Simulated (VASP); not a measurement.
A run of VASP 6.6.1 is set up as follows.

INCAR

```
PREC = Accurate ; ENCUT = 520
EDIFF = 1E-7 ; ISMEAR = -1
SIGMA = 0.06122561905347299 ; LREAL = F
LASPH = T ; NELM = 100
ALGO = Normal ; ISIF = 2
LWAVE = F ; LCHARG = F
GGA = PE ; NBANDS = 10
```

Contents of KPOINTS:

```
regular mesh
0
Gamma
  55 55 55
```

POSCAR

```
Fe
1.0
   -1.3704831148      1.3704831148      1.3704831148
    1.3704831148     -1.3704831148      1.3704831148
    1.3704831148      1.3704831148     -1.3704831148
Fe
1
Direct
    0.0000000000      0.0000000000      0.0000000000
```

Potentials or basis: VASP PAW PBE potentials, release 64 (Fe).

Run with:

```console
$ cat potpaw_PBE.64/Fe/POTCAR > POTCAR
$ mpirun -np 1 vasp_std > vasp.out
```

Estimate the pressure.

5.0 GPa.

Estimate the band gap on the k mesh.

zero (band 4 reaches 8.00 eV, above the bottom of band 5 at 5.78 eV).

Caveat: the run has no spin polarisation. Spin polarisation is off, so any magnetic state and its effect on volume and gap are missing.

Timing: a run of the PBE single point behind this took 3.2 min (wall time) on one MPI rank of Intel Xeon Platinum 8559C (Emerald Rapids). The host was shared, so the time is rough.
